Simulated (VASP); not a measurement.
Al15TeN15 (a cell with a defect), 31 atoms in the cell. The cell holds a defect, 31 atoms: a = 6.260 Å, b = 6.260 Å, c = 10.035 Å, α = 90.00°, β = 90.00°, γ = 120.00°. 

| Item | Value |
| --- | --- |
| Program | VASP 6.6.1 |
| Task | single point |
| Functional | PBE |
| Potentials or basis | VASP PAW PBE potentials, release 64 (Al, Te, N) |
| Cutoff | 520 eV |
| k mesh | 2 × 2 × 2, shifted |
| Occupations | fermi-dirac, width 0.01 eV |
| Spin | no spin polarisation |
| Dipole correction | no |
| Further INCAR settings | LREAL = Auto; ALGO = Normal; EDIFF = 1e-07; NBANDS = 84 |

Potentials or basis: VASP PAW PBE potentials, release 64 (Al, Te, N).

The run is started by

```bash
$ cat potpaw_PBE.64/Al/POTCAR potpaw_PBE.64/Te/POTCAR potpaw_PBE.64/N/POTCAR > POTCAR
$ mpirun -np 1 vasp_std > vasp.out
```

Hardware: 1 thread of Intel(R) Xeon(R) Platinum 8488C (Sapphire Rapids), on a shared host.

**Question.** Estimate the wall time of this run.

**Answer.** Run time: 10 min on 1 thread of Intel(R) Xeon(R) Platinum 8488C (Sapphire Rapids), on a shared host, peak memory 0.55 GiB. Counts: scf iterations 19, k points 12.
